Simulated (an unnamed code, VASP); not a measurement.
Two plane-wave programs on Ge

```
Ge
1.0
     0.00000    2.83750    2.83750
     2.83750    0.00000    2.83750
     2.83750    2.83750    0.00000
Ge
2
Direct
  0.50000 0.50000 0.50000
  0.75000 0.75000 0.75000
```

Alike in both runs: task single point; functional r2SCAN; k mesh 12 × 12 × 12; occupations gaussian, width 0.03 eV; no spin polarisation.

```csv
,VASP,unnamed code
version,VASP 6.6.1,unnamed code
potentials or method,"VASP PAW PBE potentials, release 64 (Ge_d)","scalar-relativistic, plane waves, PAW"
plane-wave cutoff (eV),520,500
valence electrons in the cell,28,28
```

|  | VASP | unnamed code | unnamed code less VASP |
| --- | --- | --- | --- |
| gap on the k mesh at the Fermi level (eV) | 0.32 | 0.35 | +0.039 |
| least direct gap on the mesh (eV) | 0.32 | 0.35 | +0.039 |
| pressure (GPa) | 0.1 | 0.0 | -0.05 |

VASP's potentials were made for PBE, not for r2SCAN.

How long it took:

|  | VASP | unnamed code |
| --- | --- | --- |
| wall time | not given | 15 s |
| run on | 1 core | 1 thread |
| processor | Intel Xeon 6975P-C (Granite Rapids) | Intel Xeon at 2.5 GHz (Skylake/Cascade Lake) |
| launch command | `mpirun -np 1 vasp_std > vasp.out` | `dft run input.yaml --threads 1 --pin off --max-ram 2560MiB --backend cpu --events-out ev --progress --plain --runs-dir out` |

Each run was timed once on a shared host, so it is rough. A run may also have computed things that aren't shown. The unnamed code was a development build. These times show the scale of the cost.
